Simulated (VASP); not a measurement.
Br, 4 atoms in the cell. The structure is orthorhombic, space group Cmce (No. 64). Conventional cell: a = 7.176 Å, b = 4.024 Å, c = 8.529 Å, α = 90.00°, β = 90.00°, γ = 90.00°. Within 3.2 Å of Br (site symmetry m) lie 3 Br at 2.40 to 2.99 Å. 

- Program: VASP 6.6.1
- Task: single point
- Functional: PBEsol
- Potentials or basis: VASP PAW PBE potentials, release 64 (Br)
- Cutoff: 520 eV
- k mesh: 12 × 12 × 6
- Occupations: gaussian, width 0.05 eV
- Spin: no spin polarisation
- Dipole correction: no
- Further INCAR settings: ALGO = Normal; EDIFF = 1e-06; NBANDS = 22

Potentials or basis: VASP PAW PBE potentials, release 64 (Br).

Command:

```bash
$ cat potpaw_PBE.64/Br/POTCAR > POTCAR
$ mpirun -np 1 vasp_std > vasp.out
```

Hardware: 1 thread of AMD EPYC 7R43 64-Core Processor (Zen 3) (shared host).

How long does it take, and how much memory?

It took 9.3 min on 1 thread of AMD EPYC 7R43 64-Core Processor (Zen 3) (shared host), peak memory 0.43 GiB. Counts: scf iterations 11, k points 172.
